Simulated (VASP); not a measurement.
# GaN (P6_3mc) in VASP: single point with PBE

Aim: the single point of GaN with PBE.

All numbers are computed with VASP 6.6.1; they aren't measurements. Logs are shortened: lines on timing, memory, paths and dates and some standing lists are left out, and cuts for length are marked.

## Step 1: The cell of the first run

The structure is hexagonal, space group P6_3mc (No. 186). The conventional cell has a = 3.219 Å, b = 3.219 Å, c = 5.244 Å, α = 90.00°, β = 90.00°, γ = 120.00°. Within 2.6 Å of Ga (site symmetry 3m) lie 4 N at 1.97 to 1.98 Å. N (site symmetry 3m) has 4 Ga at 1.97 to 1.98 Å within 2.6 Å.

## Step 2: Single point, PBE

File INCAR:

```
PREC = Accurate
ENCUT = 600
EDIFF = 1E-6
ISMEAR = 0
SIGMA = 0.02
LREAL = F
LASPH = T
NELM = 120
ALGO = Normal
ISIF = 2
LWAVE = F
LCHARG = T
GGA = PE
LELF = T
LVHAR = T
NBANDS = 26
GGA_COMPAT = F
```

File KPOINTS:

```
regular mesh
0
Gamma
  12 12 6
```

File POSCAR:

```
GaN
1.0
    3.2186221019      0.0000000000      0.0000000000
   -1.6093110510      2.7874085055      0.0000000000
    0.0000000000      0.0000000000      5.2435440673
Ga N
2 2
Direct
    0.3333333333      0.6666666667      0.0001330936
    0.6666666667      0.3333333333      0.5001330936
    0.3333333333      0.6666666667      0.3768669064
    0.6666666667      0.3333333333      0.8768669064
```

Potentials or basis: VASP PAW PBE potentials, release 64 (Ga_d, N).

Command:

```bash
cat potpaw_PBE.64/Ga_d/POTCAR potpaw_PBE.64/N/POTCAR > POTCAR
mpirun -np 1 vasp_std > vasp.out
```

OUTCAR:

```text
PREC = Accurate
   ENCUT = 600
   EDIFF = 1E-6
   ISMEAR = 0
   LREAL = F
   LASPH = T
   NELM = 120
   ISIF = 2
   GGA = PE

 ion  position               nearest neighbor table
   1  0.333  0.667  0.000-   4 1.97   4 1.97   4 1.97   3 1.98
   2  0.667  0.333  0.500-   3 1.97   3 1.97   3 1.97   4 1.98
   3  0.333  0.667  0.377-   2 1.97   2 1.97   2 1.97   1 1.98
   4  0.667  0.333  0.877-   1 1.97   1 1.97   1 1.97   2 1.98

  LATTYP: Found a hexagonal cell.
 ALAT       =     3.2186221019
 C/A-ratio  =     1.6291269684

  Lattice vectors:

 A1 = (   3.2186221019,   0.0000000000,   0.0000000000)
 A2 = (  -1.6093110510,   2.7874085055,   0.0000000000)
 A3 = (   0.0000000000,   0.0000000000,   5.2435440673)

Analysis of symmetry for initial positions (statically):
=====================================================================
 Subroutine PRICEL returns:
 Original cell was already a primitive cell.

 Routine SETGRP: Setting up the symmetry group for a
 hexagonal supercell.

 Subroutine GETGRP returns: Found 12 space group operations
 (whereof  6 operations were pure point group operations)
 out of a pool of 24 trial point group operations.

The static configuration has the point symmetry C_3v.
 The point group associated with its full space group is C_6v.

Analysis of symmetry for dynamics (positions and initial velocities):
=====================================================================
 Subroutine PRICEL returns:
 Original cell was already a primitive cell.

 Routine SETGRP: Setting up the symmetry group for a
 hexagonal supercell.

 Subroutine GETGRP returns: Found 12 space group operations
 (whereof  6 operations were pure point group operations)
 out of a pool of 24 trial point group operations.

The dynamic configuration has the point symmetry C_3v.
 The point group associated with its full space group is C_6v.

 Subroutine INISYM returns: Found 12 space group operations
 (whereof  6 operations are pure point group operations),
 and found     1 'primitive' translations

----------------------------------------------------------------------------------------

                                     Primitive cell

  volume of cell :      47.0431

  direct lattice vectors                    reciprocal lattice vectors
     3.218622102  0.000000000  0.000000000     0.310691957  0.179378085  0.000000000
    -1.609311051  2.787408506  0.000000000     0.000000000  0.358756170  0.000000000
     0.000000000  0.000000000  5.243544067     0.000000000  0.000000000  0.190710708

[... 88 lines left out ...]
   LREAL  =      F    real-space projection
   EDIFFG = 0.1E-04   stopping-criterion for IOM
   NSW    =      0    number of steps for IOM
   IBRION =     -1    ionic relax: 0-MD 1-quasi-New 2-CG
   NFREE  =      0    steps in history (QN), initial steepest desc. (CG)
   ISIF   =      2    stress and relaxation
   ISYM   =      2    0-nonsym 1-usesym 2-fastsym
   POTIM  = 0.5000    time-step for ionic-motion
   TEBEG  =    0.0;   TEEND  =   0.0 temperature during run
   PSTRESS=    0.0 pullay stress
   NELECT =      36.0000    total number of electrons
   NUPDOWN=      -1.0000    fix difference up-down
   EMIN   =  10.00;   EMAX   =-10.00  energy-range for DOS
   EFERMI =   0.00;   METHOD = LEGACY
   ISMEAR =     0;   SIGMA  =   0.02  broadening in eV -4-tet -1-fermi 0-gaus
   EFERMI_NEDOS =   21; number of points for ismear=-14 and -15
   IALGO  =     38    algorithm
   IMIX   =      4    mixing-type and parameters
     AMIX     =   0.40;   BMIX     =  1.00
     AMIX_MAG =   1.60;   BMIX_MAG =  1.00
  volume/ion in A,a.u.               =      11.76        79.37
  Fermi-wavevector in a.u.,A,eV,Ry     =   1.497421  2.829715 30.507917  2.242269
  Thomas-Fermi vector in A             =   2.609311
   LORBIT       =      0    0 simple, 1 ext, 2 COOP (PROOUT), +10 PAW based schemes
   GGA     = PE    functional components
   LHFCALC =     F    Hartree Fock is set to
   AEXX    =    0.0000 exact exchange contribution
   IVDW    =     0    specifies the selected vdW correction
   LEPSILON=     F    determine dielectric tensor
   LRPA    =     F    only Hartree local field effects (RPA)
 non-spin polarized calculation
 Gauss-broadening in eV      SIGMA  =   0.02
  energy-cutoff  :      600.00
  volume of cell :       47.04
 maximum number of plane-waves:      1591
 NGX is ok and might be reduce to    28

 number of electron      36.0000003 magnetization

 Free energy of the ion-electron system (eV)
  ---------------------------------------------------
  ext. energy  EPLUGINS =         0.00000000
  ---------------------------------------------------
  free energy    TOTEN  =       -24.33085672 eV

  energy without entropy =      -24.33085672  energy(sigma->0) =      -24.33085672

 E-fermi :   5.1519     XC(G=0): -11.5139

 val. band max:        5.0062189952   @ k =   0.0000   0.0000   0.0000
 cond. band min:       6.7206815954   @ k =   0.0000   0.0000   0.0000
 fundamental gap:      1.7144626003
 Fermi energy:         5.1519128696

 k-point     1 :       0.0000    0.0000    0.0000
  band No.  band energies     occupation
      1     -10.7278      2.00000
      2      -9.9053      2.00000
      3      -8.4145      2.00000
      4      -8.4002      2.00000
      5      -8.4002      2.00000
      6      -8.3444      2.00000
[... 685 lines left out ...]
     25      16.1654      0.00000
     26      17.8765      0.00000

 [... further k-points ...]

------------------------ aborting loop because EDIFF is reached ----------------------------------------

  FORCE on cell =-STRESS in cart. coord.  units (eV):
  Direction    XX          YY          ZZ          XY          YZ          ZX
  --------------------------------------------------------------------------------------
  -------------------------------------------------------------------------------------
  Total       -0.0128017     -0.0128017     -0.0029984      0.0000000      0.0000000      0.0000000
  in kB       -0.4359948     -0.4359948     -0.1021188      0.0000000      0.0000000      0.0000000
  external PRESSURE =      -0.3247028 kB  Pullay stress =       0.0000000 kB

 VOLUME and BASIS-vectors are now :
 -----------------------------------------------------------------------------
  energy-cutoff  :      600.00
  volume of cell :       47.04
      direct lattice vectors                 reciprocal lattice vectors
     3.218622102  0.000000000  0.000000000     0.310691957  0.179378085  0.000000000
    -1.609311051  2.787408506  0.000000000     0.000000000  0.358756170  0.000000000
     0.000000000  0.000000000  5.243544067     0.000000000  0.000000000  0.190710708

 POSITION                                       TOTAL-FORCE (eV/Angst)
 -----------------------------------------------------------------------------------
     -0.00000      1.85827      0.00070         0.000000      0.000000      0.000206
      1.60931      0.92914      2.62247        -0.000000      0.000000      0.000206
     -0.00000      1.85827      1.97612         0.000000     -0.000000     -0.000206
      1.60931      0.92914      4.59789         0.000000      0.000000     -0.000206
 -----------------------------------------------------------------------------------
    total drift:                                0.000000      0.000001     -0.000066

  FREE ENERGIE OF THE ION-ELECTRON SYSTEM (eV)
  ---------------------------------------------------
  free  energy   TOTEN  =       -24.3308567214 eV

  energy  without entropy=      -24.3308567214  energy(sigma->0) =      -24.33085672
```

stdout:

```text
POSCAR found type information on POSCAR GaN
 POSCAR found :  2 types and       4 ions
 scaLAPACK will be used
 LDA part: xc-table for (Slater+PW92), standard interpolation
 POSCAR, INCAR and KPOINTS ok, starting setup
 FFT: planning ... GRIDC
 FFT: planning ... GRID_SOFT
 FFT: planning ... GRID
 WAVECAR not read
 entering main loop
```

Wall time 2.4 min (1 thread of Intel Xeon 8481C, shared host); peak memory 0.24 GiB.

What came out:

| Quantity | Value |
| --- | --- |
| Free energy | -24.3309 eV |
| Pressure | 0.0 GPa |
| Band gap on the k mesh | 1.71 eV |

Levels at points of the mesh, in eV from the valence-band top:
| k point | band 16 | band 17 | band 18 | band 19 | band 20 | band 21 |
| --- | --- | --- | --- | --- | --- | --- |
| (0.00, 0.00, 0.00) | -0.04 | 0.00 | 0.00 | 1.71 | 4.06 | 9.02 |
| (0.50, 0.00, 0.00) | -2.64 | -2.11 | -0.96 | 4.98 | 5.37 | 5.98 |
| (0.00, 0.00, 0.50) | -0.51 | -0.51 | -0.51 | 4.06 | 4.06 | 8.31 |
| (0.50, 0.00, 0.50) | -1.87 | -1.83 | -1.83 | 4.31 | 4.31 | 7.57 |
